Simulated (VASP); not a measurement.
A run of VASP 6.6.1 is set up as follows.

INCAR

```
PREC = Accurate ; ENCUT = 520
EDIFF = 1E-7 ; ISMEAR = -1
SIGMA = 0.03 ; LREAL = F
LASPH = T ; NELM = 150
ALGO = Normal ; ISIF = 2
LWAVE = F ; LCHARG = F
ISPIN = 2 ; MAGMOM = 3 -3 3 -3
LORBIT = 11 ; LMAXMIX = 4
GGA = CA ; NBANDS = 36
```

KPOINTS

```
Automatic mesh
0
Gamma
  6 10 6
```

File POSCAR:

```
Cr
1.0
    0.0000000000      0.0000000000      4.4100000000
    2.7140000000      0.0000000000      0.0000000000
    0.0000000000      4.7007858918      0.0000000000
Cr
4
Direct
    0.2500000000      1.0000000000      0.3333333334
    0.2500000000      0.5000000000      0.8333333334
    0.7500000000      0.5000000000      0.1666666666
    0.7500000000      0.0000000000      0.6666666666
```

Potentials or basis: VASP PAW LDA potentials, release 64 (Cr_pv).

The run is started by

```console
$ cat potpaw_LDA.64/Cr_pv/POTCAR > POTCAR
$ mpirun -np 1 vasp_std > vasp.out
```

**Question.** Estimate the largest force.

**Answer.** 0.009 eV/Å.

**Question.** Predict the band gap on the k mesh.

**Answer.** Zero (filled and empty bands overlap).

**Question.** Predict the pressure.

**Answer.** -38.8 GPa.

**Question.** Estimate the site moments.

**Answer.** Cr +0.34, -0.34 (each value once) μB.

Forces on the atoms (eV/Å):
```
Cr   0.000 -0.009  0.000
Cr   0.000 -0.009  0.000
Cr   0.000  0.009  0.000
Cr   0.000  0.009  0.000
```

Caveat: the stress differs along the axes, from -42 to -33 GPa; the antiferromagnetic order is the one typed at the start, and another may lie lower.

The LDA single point behind this (4 atoms in its input) needed 5.4 min (wall time) on one MPI rank of Intel Xeon Platinum 8488C (Sapphire Rapids). The host was shared with other jobs, which can slow a run.
